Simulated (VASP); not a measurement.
# ZnCu2SnSe4 (I-4) in VASP: a series of runs

Aim: see how the results for ZnCu2SnSe4 move with the level of theory and the settings. Levels: PBE, PBEsol. Tasks: single point.

Everything below comes from runs of VASP 6.6.1. Logs are shortened: lines on timing, memory, paths and dates and some standing lists are left out, and cuts for length are marked.

### 1 The cell of the first run

Symmetry: I-4, No. 82, tetragonal system. The conventional cell has a = 5.540 Å, b = 5.540 Å, c = 11.480 Å, α = 90.00°, β = 90.00°, γ = 90.00°. Sn (site symmetry -4) has 4 Se at 2.57 Å within 3.4 Å. Se (site symmetry 1) has 2 Cu at 2.36 to 2.37 Å and 1 Zn at 2.42 Å and 1 Sn at 2.57 Å within 3.1 Å. Zn (site symmetry -4) has 4 Se at 2.42 Å within 3.2 Å. Within 3.1 Å of Cu (site symmetry -4) lie 4 Se at 2.37 Å. Within 3.1 Å of Cu (site symmetry -4) lie 4 Se at 2.36 Å.

### 2 Single point, PBE

The input, INCAR:

```
  ALGO = Normal
  EDIFF = 1E-6
  ENCUT = 520
  GGA = PE
  ISIF = 2
  ISMEAR = -1
  LASPH = True
  LCHARG = False
  LREAL = False
  LWAVE = False
  NBANDS = 46
  NELM = 100
  PREC = Accurate
  SIGMA = 0.05
```

The input, KPOINTS:

```
k-points
0
Gamma
  6 6 6
```

The input, POSCAR:

```
ZnCu2SnSe4
1.0
   -2.7702115200      2.7702115200      5.7398310000
    2.7702115200     -2.7702115200      5.7398310000
    2.7702115200      2.7702115200     -5.7398310000
Sn Se Zn Cu
1 4 1 2
Direct
    0.5000000000      0.5000000000      0.0000000000
    0.3596263400      0.8920668738      0.9906132629
    0.9014536109      0.3690130771      0.0093867371
    0.1079331262      0.0985463891      0.4675594661
    0.6309869229      0.6403736600      0.5324405339
    0.7500000000      0.2500000000      0.5000000000
    0.0000000000      0.0000000000      0.0000000000
    0.2500000000      0.7500000000      0.5000000000
```

Potentials or basis: VASP PAW PBE potentials, release 64 (Sn_d, Se, Zn, Cu).

Run with:

```console
> cat potpaw_PBE.64/Sn_d/POTCAR potpaw_PBE.64/Se/POTCAR potpaw_PBE.64/Zn/POTCAR potpaw_PBE.64/Cu/POTCAR > POTCAR
> mpirun -np 1 vasp_std > vasp.out
```

OUTCAR:

```text
EDIFF = 1E-6
   ENCUT = 520
   GGA = PE
   ISIF = 2
   ISMEAR = -1
   LASPH = True
   LREAL = False
   NELM = 100
   PREC = Accurate

 ion  position               nearest neighbor table
   1  0.500  0.500  0.000-   4 2.57   3 2.57   2 2.57   5 2.57
   2  0.360  0.892  0.991-   8 2.36   7 2.37   6 2.42   1 2.57
   3  0.901  0.369  0.009-   8 2.36   7 2.37   6 2.42   1 2.57
   4  0.108  0.099  0.468-   8 2.36   7 2.37   6 2.42   1 2.57
   5  0.631  0.640  0.532-   8 2.36   7 2.37   6 2.42   1 2.57
   6  0.750  0.250  0.500-   5 2.42   3 2.42   2 2.42   4 2.42
   7  0.000  0.000  0.000-   4 2.37   3 2.37   2 2.37   5 2.37
   8  0.250  0.750  0.500-   5 2.36   3 2.36   2 2.36   4 2.36

  LATTYP: Found a body centered tetragonal cell.
 ALAT       =     5.5404230400
 C/A-ratio  =     2.0719829365

  Lattice vectors:

 A1 = (  -2.7702115200,   2.7702115200,   5.7398310000)
 A2 = (   2.7702115200,  -2.7702115200,   5.7398310000)
 A3 = (   2.7702115200,   2.7702115200,  -5.7398310000)

Analysis of symmetry for initial positions (statically):
=====================================================================
 Subroutine PRICEL returns:
 Original cell was already a primitive cell.

 Routine SETGRP: Setting up the symmetry group for a
 body centered tetragonal supercell.

 Subroutine GETGRP returns: Found  4 space group operations
 (whereof  4 operations were pure point group operations)
 out of a pool of 16 trial point group operations.

The static configuration has the point symmetry S_4 .

Analysis of symmetry for dynamics (positions and initial velocities):
=====================================================================
 Subroutine PRICEL returns:
 Original cell was already a primitive cell.

 Routine SETGRP: Setting up the symmetry group for a
 body centered tetragonal supercell.

 Subroutine GETGRP returns: Found  4 space group operations
 (whereof  4 operations were pure point group operations)
 out of a pool of 16 trial point group operations.

The dynamic configuration has the point symmetry S_4 .

 Subroutine INISYM returns: Found  4 space group operations
 (whereof  4 operations are pure point group operations),
 and found     1 'primitive' translations

----------------------------------------------------------------------------------------

                                     Primitive cell

  volume of cell :     176.1915

  direct lattice vectors                    reciprocal lattice vectors
    -2.770211520  2.770211520  5.739831000     0.000000000  0.180491633  0.087110579
     2.770211520 -2.770211520  5.739831000     0.180491633  0.000000000  0.087110579
     2.770211520  2.770211520 -5.739831000     0.180491633  0.180491633  0.000000000

  length of vectors
     6.949374334  6.949374334  6.949374334     0.200413279  0.200413279  0.255253715

  position of ions in fractional coordinates (direct lattice)
     0.500000000  0.500000000  0.000000000
     0.359626340  0.892066874  0.990613263
     0.901453611  0.369013077  0.009386737
     0.107933126  0.098546389  0.467559466
     0.630986923  0.640373660  0.532440534
     0.750000000  0.250000000  0.500000000
     0.000000000  0.000000000  0.000000000
     0.250000000  0.750000000  0.500000000

  ion indices of the primitive-cell ions
   primitive index   ion index
                 1           1
                 2           2
                 3           3
                 4           4
                 5           5
                 6           6
                 7           7
                 8           8

----------------------------------------------------------------------------------------

 KPOINTS: k-points

Automatic generation of k-mesh.
 Grid dimensions read from file:
 generate k-points for:    6    6    6

 Generating k-lattice:

  Cartesian coordinates                     Fractional coordinates (reciprocal lattice)
     0.000000000  0.030081939  0.014518430     0.166666667  0.000000000  0.000000000
     0.030081939  0.000000000  0.014518430     0.000000000  0.166666667  0.000000000
     0.030081939  0.030081939  0.000000000     0.000000000  0.000000000  0.166666667

  Length of vectors
     0.033402213  0.033402213  0.042542286

  Shift w.r.t. Gamma in fractional coordinates (k-lattice)
     0.000000000  0.000000000  0.000000000

 Subroutine IBZKPT returns following result:
 ===========================================

 Found     36 irreducible k-points:

 Following reciprocal coordinates:
            Coordinates               Weight
  0.000000  0.000000  0.000000      1.000000
  0.166667  0.000000 -0.000000      8.000000
  0.333333 -0.000000  0.000000      8.000000
  0.500000  0.000000  0.000000      4.000000
  0.166667  0.166667 -0.000000      8.000000
  0.333333  0.166667 -0.000000      8.000000
[... 16 lines left out ...]
  0.333333 -0.333333  0.166667      4.000000
 -0.166667  0.333333  0.166667      8.000000
 [... further k-points ...]
   k-points           NKPTS =     36   k-points in BZ     NKDIM =     36   number of bands    NBANDS=     46
   number of dos      NEDOS =    301   number of ions     NIONS =      8
   total plane-waves  NPLWV = 157464
   dimension x,y,z NGX =    54 NGY =   54 NGZ =   54
   dimension x,y,z NGXF=   108 NGYF=  108 NGZF=  108
   ions per type =               1   4   1   2
   NGX,Y,Z   is equivalent  to a cutoff of  12.92, 12.92, 12.92 a.u.
   NGXF,Y,Z  is equivalent  to a cutoff of  25.84, 25.84, 25.84 a.u.
 SYSTEM =  unknown system
   PREC   = accura    normal or accurate (medium, high low for compatibility)
   ISTART =      0    job   : 0-new  1-cont  2-samecut
   ICHARG =      2    charge: 1-file 2-atom 10-const
   ISPIN  =      1    spin polarized calculation?
   LNONCOLLINEAR =      F non collinear calculations
   LSORBIT =      F    spin-orbit coupling
   LASPH  =      T    aspherical Exc in radial PAW
   ENCUT  =  520.0 eV  38.22 Ry    6.18 a.u.  12.92 12.92 12.92*2*pi/ulx,y,z
   NELM   =    100;   NELMIN=  2; NELMDL= -5     # of ELM steps
   EDIFF  = 0.1E-05   stopping-criterion for ELM
   LREAL  =      F    real-space projection
   EDIFFG = 0.1E-04   stopping-criterion for IOM
   NSW    =      0    number of steps for IOM
   IBRION =     -1    ionic relax: 0-MD 1-quasi-New 2-CG
   NFREE  =      0    steps in history (QN), initial steepest desc. (CG)
   ISIF   =      2    stress and relaxation
   ISYM   =      2    0-nonsym 1-usesym 2-fastsym
   POTIM  = 0.5000    time-step for ionic-motion
   TEBEG  =    0.0;   TEEND  =   0.0 temperature during run
   PSTRESS=    0.0 pullay stress
   NELECT =      72.0000    total number of electrons
   NUPDOWN=      -1.0000    fix difference up-down
   EMIN   =  10.00;   EMAX   =-10.00  energy-range for DOS
   EFERMI =   0.00;   METHOD = LEGACY
   ISMEAR =    -1;   SIGMA  =   0.05  broadening in eV -4-tet -1-fermi 0-gaus
   EFERMI_NEDOS =   21; number of points for ismear=-14 and -15
   IALGO  =     38    algorithm
   IMIX   =      4    mixing-type and parameters
     AMIX     =   0.40;   BMIX     =  1.00
     AMIX_MAG =   1.60;   BMIX_MAG =  1.00
  volume/ion in A,a.u.               =      22.02       148.62
  Fermi-wavevector in a.u.,A,eV,Ry     =   1.214854  2.295741 20.080427  1.475870
  Thomas-Fermi vector in A             =   2.350260
   LORBIT       =      0    0 simple, 1 ext, 2 COOP (PROOUT), +10 PAW based schemes
   GGA     = PE    functional components
   LHFCALC =     F    Hartree Fock is set to
   AEXX    =    0.0000 exact exchange contribution
   IVDW    =     0    specifies the selected vdW correction
   LEPSILON=     F    determine dielectric tensor
   LRPA    =     F    only Hartree local field effects (RPA)
 non-spin polarized calculation
  energy-cutoff  :      520.00
  volume of cell :      176.19
 maximum number of plane-waves:      4764
 NGX is ok and might be reduce to    54

 number of electron      71.9999995 magnetization

 Free energy of the ion-electron system (eV)
  ---------------------------------------------------
  ext. energy  EPLUGINS =         0.00000000
  ---------------------------------------------------
  free energy    TOTEN  =       -29.31129403 eV

  energy without entropy =      -29.30942976  energy(sigma->0) =      -29.31036190

 E-fermi :   4.5212     XC(G=0):  -9.6850

 val. band max:        4.4703766964   @ k =   0.0000   0.0000   0.0000
 cond. band min:       4.6684322527   @ k =   0.5000   0.5000  -0.0000
 fundamental gap:      0.1980555563
 Fermi energy:         4.5211824506

 k-point     1 :       0.0000    0.0000    0.0000
  band No.  band energies     occupation
      1     -17.8715      2.00000
      2     -17.8621      2.00000
      3     -17.8621      2.00000
      4     -17.8113      2.00000
      5     -17.7953      2.00000
      6     -10.2023      2.00000
[... 38 lines left out ...]
     45       9.4283      0.00000
     46       9.9745      0.00000

 k-point     2 :       0.1667    0.0000   -0.0000
  band No.  band energies     occupation
      1     -17.8716      2.00000
      2     -17.8622      2.00000
      3     -17.8621      2.00000
      4     -17.8112      2.00000
      5     -17.7953      2.00000
      6     -10.1126      2.00000
[... 38 lines left out ...]
     45       9.5233      0.00000
     46       9.9928      0.00000

 k-point     3 :       0.3333   -0.0000    0.0000
  band No.  band energies     occupation
      1     -17.8718      2.00000
      2     -17.8624      2.00000
      3     -17.8621      2.00000
      4     -17.8110      2.00000
      5     -17.7951      2.00000
      6      -9.8643      2.00000
[... 1018 lines left out ...]
     45      10.2250      0.00000
     46      10.5279      0.00000

 k-point    24 :      -0.1667    0.3333    0.1667
  band No.  band energies     occupation
      1     -17.8718      2.00000
      2     -17.8625      2.00000
      3     -17.8621      2.00000
      4     -17.8109      2.00000
      5     -17.7951      2.00000
      6      -9.6184      2.00000
[... 38 lines left out ...]
     45      10.2431      0.00000
     46      10.5503      0.00000

 [... further k-points ...]

------------------------ aborting loop because EDIFF is reached ----------------------------------------

  FORCE on cell =-STRESS in cart. coord.  units (eV):
  Direction    XX          YY          ZZ          XY          YZ          ZX
  --------------------------------------------------------------------------------------
  -------------------------------------------------------------------------------------
  Total        6.8639691      6.8639691      5.7146025     -0.0000000      0.0000000      0.0000000
  in kB       62.4167202     62.4167202     51.9650859     -0.0000002      0.0000000      0.0000000
  external PRESSURE =      58.9328421 kB  Pullay stress =       0.0000000 kB

 VOLUME and BASIS-vectors are now :
 -----------------------------------------------------------------------------
  energy-cutoff  :      520.00
  volume of cell :      176.19
      direct lattice vectors                 reciprocal lattice vectors
    -2.770211520  2.770211520  5.739831000     0.000000000  0.180491633  0.087110579
     2.770211520 -2.770211520  5.739831000     0.180491633  0.000000000  0.087110579
     2.770211520  2.770211520 -5.739831000     0.180491633  0.180491633  0.000000000

 POSITION                                       TOTAL-FORCE (eV/Angst)
 -----------------------------------------------------------------------------------
      0.00000      0.00000      5.73983        -0.000000     -0.000000     -0.000000
      4.21918      1.26924      1.49855        -0.014508      0.008954     -0.013497
     -1.44897      1.50098      7.23839         0.014508     -0.008954     -0.013497
      1.26924      1.32124     -1.49855         0.008954      0.014508      0.013497
      1.50098      1.44897      4.24128        -0.008954     -0.014508      0.013497
      0.00000      2.77021      2.86992        -0.000000     -0.000000     -0.000000
      0.00000      0.00000      0.00000        -0.000000     -0.000000     -0.000000
      2.77021      0.00000      2.86992        -0.000000     -0.000000     -0.000000
 -----------------------------------------------------------------------------------
    total drift:                                0.000003      0.000003      0.000006

  FREE ENERGIE OF THE ION-ELECTRON SYSTEM (eV)
  ---------------------------------------------------
  free  energy   TOTEN  =       -29.3112940342 eV

  energy  without entropy=      -29.3094297560  energy(sigma->0) =      -29.31036190
```

It took 6.6 min on 1 thread of Intel Xeon 6975P-C (Granite Rapids), shared host; peak memory 0.59 GiB.

Results:

```yaml
Free_energy: -29.3113 eV
Pressure: 5.9 GPa
Largest_force: 0.022 eV/Å
Band_gap_on_the_k_mesh: zero (filled and empty bands touch)
```

Forces in eV/Å, atoms in the order of the input:
```
Sn   0.000  0.000  0.000
Se  -0.015  0.009 -0.013
Se   0.015 -0.009 -0.013
Se   0.009  0.015  0.013
Se  -0.009 -0.015  0.013
Zn   0.000  0.000  0.000
Cu   0.000  0.000  0.000
Cu   0.000  0.000  0.000
```

Levels at points of the mesh, in eV from the Fermi level:
| k point | band 33 | band 34 | band 35 | band 36 | band 37 | band 38 | band 39 | band 40 |
| --- | --- | --- | --- | --- | --- | --- | --- | --- |
| (0.00, 0.00, 0.00) | -1.86 | -0.21 | -0.14 | -0.05 | -0.05 | 1.68 | 2.37 | 3.26 |
| (0.50, 0.00, 0.00) | -1.50 | -1.45 | -1.28 | -0.75 | 1.37 | 2.63 | 2.86 | 3.85 |
| (0.50, 0.50, 0.00) | -1.00 | -0.89 | -0.67 | -0.53 | 0.15 | 1.77 | 2.77 | 3.73 |
| (0.50, 0.50, 0.50) | -1.32 | -1.32 | -1.07 | -1.07 | 0.78 | 1.54 | 1.54 | 1.93 |

Caveat: the cell stands under pressure; semilocal functionals underestimate gaps, and a narrow one can read as zero; spin-orbit coupling is left out, which moves the levels of the heavy elements. With open d or f shells a metallic result of PBE can be an artefact of self-interaction; +U or a hybrid may open a gap.

### 3 Single point, PBE

This run uses another cell than the first one, of 22.95 Å³/atom.

The input, INCAR:

```
ALGO = Normal
EDIFF = 1E-7
ENCUT = 520
GGA = PE
ISIF = 2
ISMEAR = -1
LASPH = T
LCHARG = F
LREAL = F
LWAVE = F
NBANDS = 46
NELM = 100
PREC = Accurate
SIGMA = 0.05
```

KPOINTS is that of step 2.

The input, POSCAR:

```
ZnCu2SnSe4
1.0
   -2.8279242600      2.8279242600      5.7398310000
    2.8279242600     -2.8279242600      5.7398310000
    2.8279242600      2.8279242600     -5.7398310000
Sn Se Zn Cu
1 4 1 2
Direct
    0.5000000000      0.5000000000      0.0000000000
    0.3604261179      0.8910177623      0.9906475576
    0.9003702047      0.3697785603      0.0093524424
    0.1089822377      0.0996297953      0.4694083556
    0.6302214397      0.6395738821      0.5305916444
    0.7500000000      0.2500000000      0.5000000000
    0.0000000000      0.0000000000      0.0000000000
    0.2500000000      0.7500000000      0.5000000000
```

Potentials or basis: VASP PAW PBE potentials, release 64 (Sn_d, Se, Zn, Cu).

Run with:

```console
> cat potpaw_PBE.64/Sn_d/POTCAR potpaw_PBE.64/Se/POTCAR potpaw_PBE.64/Zn/POTCAR potpaw_PBE.64/Cu/POTCAR > POTCAR
> mpirun -np 1 vasp_std > vasp.out
```

It took 6.9 min on 1 thread of Intel Xeon 6975P-C (Granite Rapids), shared host; peak memory 0.6 GiB.

Results (log left out):

```yaml
Free_energy: -29.5210 eV
Pressure: 2.7 GPa
Largest_force: 0.019 eV/Å
Band_gap_on_the_k_mesh: zero (filled and empty bands touch)
```

Forces on the atoms (eV/Å):
```
Sn   0.000  0.000  0.000
Se  -0.011  0.012 -0.008
Se   0.011 -0.012 -0.008
Se   0.012  0.011  0.008
Se  -0.012 -0.011  0.008
Zn   0.000  0.000  0.000
Cu   0.000  0.000  0.000
Cu   0.000  0.000  0.000
```

Stress tensor (GPa, compression positive):
```
2.89 0.00 0.00
0.00 2.89 0.00
0.00 0.00 2.45
```

Levels at points of the mesh, in eV from the Fermi level:
```tsv
k point	band 32	band 33	band 34	band 35	band 36	band 37	band 38	band 39	band 40	band 41
(0.00, 0.00, 0.00)	-1.82	-1.69	-0.28	-0.08	-0.06	-0.06	1.68	2.27	3.29	3.29
(0.50, 0.00, 0.00)	-1.56	-1.35	-1.33	-1.19	-0.67	1.28	2.67	2.85	3.78	3.90
(0.50, 0.50, 0.00)	-1.39	-0.95	-0.84	-0.62	-0.47	0.11	1.76	2.64	3.66	3.81
(0.50, 0.50, 0.50)	-1.47	-1.23	-1.23	-1.00	-1.00	0.79	1.66	1.66	1.95	2.77
```

Caveat: semilocal functionals underestimate gaps, and a narrow one can read as zero; spin-orbit coupling is left out, which moves the levels of the heavy elements. With open d or f shells a metallic result of PBE can be an artefact of self-interaction; +U or a hybrid may open a gap.

(Part 1 of 2 ends here.)

The gap in the log of VASP goes by the Fermi energy; the results here count the filled bands.